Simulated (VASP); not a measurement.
Set up this calculation in VASP 6.6.1, as the native input.

```yaml
Task: single point
Functional: PBEsol
Potentials_or_basis: VASP PAW PBE potentials, release 64 (Sb)
Cutoff: 500 eV
k_mesh: 8 × 6 × 6
Occupations: gaussian, width 0.05 eV
Spin: no spin polarisation
Dipole_correction: no
Further_INCAR_settings: ALGO = Normal; EDIFF = 1e-06; NBANDS = 12
```

The structure of Sb lies in POSCAR:

```
Sb
1.0
    3.1136459407      0.0000000000      0.0138999180
    0.0000000000      4.3180661938      0.0000000000
   -0.0191874872      0.0000000000      4.2820723026
Sb
2
Direct
    0.9999968228      0.7500000000      0.7530758299
    0.0000031772      0.2500000000      0.2469241701
```

These files were run (other wordings do the same):

INCAR

```
SYSTEM = Sb
PREC     = Accurate       ! precision mode
ENCUT    = 500            ! plane-wave cutoff, eV
EDIFF    = 1E-6           ! SCF threshold, eV
ISMEAR   = 0              ! smearing method
SIGMA    = 0.05           ! smearing width, eV
LREAL    = .False.        ! projectors in reciprocal space
LASPH    = .True.         ! aspherical terms in the spheres
NELM     = 120            ! most SCF steps
ALGO     = Normal         ! electronic algorithm
ISIF     = 2              ! what is computed and relaxed
LWAVE    = .False.        ! write WAVECAR
LCHARG   = .False.        ! write CHGCAR
GGA      = PS             ! functional
NBANDS   = 12             ! bands
GGA_COMPAT= .False.
```

KPOINTS

```
Automatic mesh
0
Gamma
  8 6 6
  0 0 0
```

Potentials or basis: VASP PAW PBE potentials, release 64 (Sb).

Launch:

```bash
$ cat potpaw_PBE.64/Sb/POTCAR > POTCAR
$ mpirun -np 1 vasp_std > vasp.out
```

It gave:

```yaml
Pressure: 0.1 GPa
Largest_force: 0.006 eV/Å
Band_gap_on_the_k_mesh: zero (bands 5 and 6 overlap by 8.65 eV)
```

Caveat: the PAW data sets were made with another functional, which shifts forces and pressure a little; spin-orbit coupling is left out, which moves the levels of the heavy elements.

It took 26 s on 1 thread of Intel Xeon 8481C, with other jobs on the host, peak memory 0.2 GiB.
